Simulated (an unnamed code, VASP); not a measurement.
# One calculation of CuF, two programs

File POSCAR:

```
CuF
1.0
    2.8444912025      0.0000000000      0.0000000000
   -1.4222456012      2.4634016422      0.0000000000
    0.0000000000      0.0000000000      6.8529427654
Cu F
2 2
Direct
    0.3333333333      0.6666666667      0.0459865600
    0.6666666667      0.3333333333      0.5459865600
    0.3333333333      0.6666666667      0.3290134400
    0.6666666667      0.3333333333      0.8290134400
```

File INCAR.step1:

```
PREC = Accurate
ENCUT = 900
ISMEAR = -1
SIGMA = 0.02
LREAL = F
LASPH = T
NELM = 120
NBANDS = 34
GGA = PE
ALGO = Normal
EDIFF = 1E-5
LWAVE = T
LCHARG = F
GGA_COMPAT = F
```

File INCAR.step2:

```
PREC = Accurate
ENCUT = 900
EDIFF = 1E-6
ISMEAR = -1
SIGMA = 0.02
LREAL = F
LASPH = T
NELM = 120
ALGO = Normal
ISIF = 2
LWAVE = F
LCHARG = T
METAGGA = R2SCAN
LMIXTAU = T
LELF = T
LVHAR = T
NBANDS = 34
ISTART = 1
GGA_COMPAT = F
```

The input KPOINTS:

```
regular mesh
0
Gamma
  9 9 4
```

Input for the unnamed code:

```yaml
crystal:
  lattice:
    - [2.8444912025, 0.0, 0.0]
    - [-1.4222456012, 2.4634016422, 0.0]
    - [0.0, 0.0, 6.8529427654]
  atoms:
    - { symbol: Cu, position: [0.3333333333, 0.6666666667, 0.04598656] }
    - { symbol: Cu, position: [0.6666666667, 0.3333333333, 0.54598656] }
    - { symbol: F, position: [0.3333333333, 0.6666666667, 0.32901344] }
    - { symbol: F, position: [0.6666666667, 0.3333333333, 0.82901344] }
kpoints:
  mp_grid: { grid: [9, 9, 4] }
hamiltonian:
  xc: r2scan
scf:
  occupations: { method: fermi_dirac, width: 0.02 }
  n_extra_bands: 5
output:
  forces: true
  stress: true
  eigenvalues: true
```

Alike in both runs: task single point; functional r2SCAN; k mesh 9 × 9 × 4; occupations fermi-dirac, width 0.02 eV; no spin polarisation.

|  | VASP | unnamed code |
| --- | --- | --- |
| version | VASP 6.6.1 | unnamed code |
| potentials or method | VASP PAW PBE potentials, release 64 (Cu_sv_GW, F) | plane waves, PAW |
| plane-wave cutoff (eV) | 900 | 500 |
| valence electrons in the cell | 52 | 52 |

|  | VASP | unnamed code | unnamed code less VASP |
| --- | --- | --- | --- |
| pressure (GPa) | -6.0 | -5.5 | +0.52 |
| traceless stress, the component that is largest in VASP (GPa) | -3.91 | -3.85 | +0.058 |
| rms of the force components (eV/Å) | 0.021 | 0.031 | +0.0098 |

VASP's potentials were made for PBE, not for r2SCAN. Atom by atom the forces differ by 0.010 eV/Å (rms over components).

Cost of the runs:

|  | unnamed code | VASP |
| --- | --- | --- |
| wall time | 6.2 s | not given |
| run on | 2 threads | 1 core |
| processor | Arm Neoverse V1 | Intel Xeon Platinum 8259CL (Skylake/Cascade Lake) |
| launch command | `dft run input.yaml --threads 2 --pin off --max-ram 2764MiB --backend cpu --events-out ev --progress --plain --runs-dir out` | `mpirun -np 1 vasp_std > vasp.out` |

Each run was timed once on a shared host, so it is rough. A run may also have computed things that aren't shown. The unnamed code was a development build.
